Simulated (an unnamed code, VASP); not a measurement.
# Rh3N: VASP beside the unnamed code

```
CELL_PARAMETERS angstrom
3.54413 0.00000 0.00000
0.00000 3.54413 0.00000
0.00000 0.00000 3.54413
ATOMIC_POSITIONS crystal
Rh 0.00000 0.50000 0.50000
Rh 0.50000 0.00000 0.50000
Rh 0.50000 0.50000 0.00000
N 0.00000 0.00000 0.00000
```

Alike in both runs: task relaxation of cell and atoms; functional PBE; k mesh 6 × 6 × 6; occupations gaussian, width 0.1 eV; no spin polarisation.

```csv
,VASP,unnamed code
version,VASP 6.6.1,unnamed code
potentials or method,"VASP PAW PBE potentials, release 64 (Rh_pv, N), cutoff 600 eV","scalar-relativistic, plane waves, PAW"
valence electrons in the cell,50,56
```

The unnamed code gave:

- gap on the k mesh at the Fermi level, each at its own relaxed structure (eV): none
- relaxed volume (Å³/atom): 12.84
- relaxed cell length with the largest relative difference (Å): 3.717

Task: Which values does VASP return?

Result: gap on the k mesh at the Fermi level, each at its own relaxed structure (eV): none; relaxed volume (Å³/atom): 12.85; relaxed cell length with the largest relative difference (Å): 3.718.

A gap of «none» marks a metal or a gap that the smearing closes. VASP's potentials hold 50 valence electrons a cell and the unnamed code's 56, so a difference there can come from the potentials and not from the codes.

Noted on VASP's run: the volume moved by over 15 %.

Cost of the runs:

- unnamed code: 6 s of wall time on 1 thread of an Intel Xeon Platinum 8488C (Sapphire Rapids), started by `dft run input.yaml --threads 1 --pin off --max-ram 2560MiB --backend cpu --events-out ev --progress --plain --runs-dir out`.

Each time is that of a single run on a shared host, so it is rough. The unnamed code's time covers its whole relaxation, of 3 steps. The unnamed code was a development build.
